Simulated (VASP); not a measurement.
GaPH2: single point with PBE+D3(BJ)

GaPH2, a slab with vacuum:

```xyz
4
Lattice="3.8764 0.0000 0.0000 -1.9382 3.3571 0.0000 0.0000 0.0000 20.6733" Properties=species:S:1:pos:R:3 pbc="T T T"
Ga    0.0000    2.2381   10.6575
P     1.9382    1.1190    9.8733
H     0.0000    2.2381   12.2141
H     1.9382    1.1190    8.4518
```

```
Program             : VASP 6.6.1
Task                : single point
Functional          : PBE
Dispersion          : D3(BJ)
Potentials or basis : VASP PAW PBE potentials, release 64 (Ga_d, P, H)
Cutoff              : 400 eV
k mesh              : 12 × 12 × 1
Occupations         : gaussian, width 0.05 eV
Spin                : no spin polarisation
```

| Item | Value |
| --- | --- |
| Largest force | 0.019 eV/Å |
| Band gap on the k mesh | 2.49 eV |
| Dispersion energy per atom | -0.090 eV |

Forces on the atoms (eV/Å):
```
Ga   0.000  0.000  0.019
P    0.000  0.000 -0.017
H    0.000  0.000 -0.018
H    0.000  0.000  0.016
```

Levels at points of the mesh, in eV from the valence-band top:
| k point | band 7 | band 8 | band 9 | band 10 | band 11 | band 12 | band 13 | band 14 |
| --- | --- | --- | --- | --- | --- | --- | --- | --- |
| (0.00, 0.00, 0.00) | -5.90 | -1.99 | 0.00 | 0.00 | 2.49 | 3.79 | 5.01 | 5.23 |
| (0.50, 0.00, 0.00) | -6.06 | -4.11 | -1.81 | -1.32 | 3.02 | 4.26 | 5.16 | 7.07 |

Wall time 98 s on 1 thread of Intel(R) Xeon(R) Platinum 8375C CPU @ 2.90GHz (Ice Lake), with other jobs on the host, peak memory 0.35 GiB.
